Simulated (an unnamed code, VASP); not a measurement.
# CdHg2Te3 in VASP and in the unnamed code

```
Cd Hg Te
1.0
     4.69122    0.00000    0.00000
    -2.34561    4.06271    0.00000
     0.00000    0.00000   23.07999
Cd Hg Te
2 4 6
Cartesian
  0.0000 2.7085 23.0761
  2.3456 1.3542 11.5361
  0.0000 2.7085 7.6990
  0.0000 2.7085 15.3842
  2.3456 1.3542 3.8442
  2.3456 1.3542 19.2390
  0.0000 2.7085 2.8761
  0.0000 2.7085 10.5894
  0.0000 2.7085 18.2701
  2.3456 1.3542 6.7301
  2.3456 1.3542 14.4161
  2.3456 1.3542 22.1294
```

Alike in both runs: functional PBE; k mesh 12 × 12 × 2; occupations gaussian, width 0.1 eV; no spin polarisation.

The unnamed code relaxed the structure, and its values are those at the end. VASP's run is a single point on that final structure, the one shown.

```csv
,VASP,unnamed code
version,VASP 6.6.1,unnamed code
potentials or method,"VASP PAW PBE potentials, release 64 (Cd, Hg, Te)","scalar-relativistic, plane waves, PAW"
plane-wave cutoff (eV),520,420
valence electrons in the cell,108,216
```

|  | VASP | unnamed code | unnamed code less VASP |
| --- | --- | --- | --- |
| gap on the k mesh at the Fermi level (eV) | none | none | - |
| pressure (GPa) | 0.1 | 0.0 | -0.07 |

A gap of «none» marks a metal or a gap that the smearing closes. The functional is the same, so the differences come from potentials, cutoffs and numerics. VASP's potentials hold 108 valence electrons a cell and the unnamed code's 216, so a difference there can come from the potentials and not from the codes.

Spin-orbit coupling is off throughout.

Time and hardware:

- unnamed code: 170 s of wall time on 4 threads of an Arm Neoverse V2, started by `dft run input.yaml --threads 4 --pin off --max-ram 8192MiB --backend cpu --events-out ev --progress --plain --runs-dir out`.

Each time is that of a single run on a shared host, so it is rough. The unnamed code's time covers its whole relaxation, of 2 steps. The unnamed code was a development build. These times show the scale of the cost.
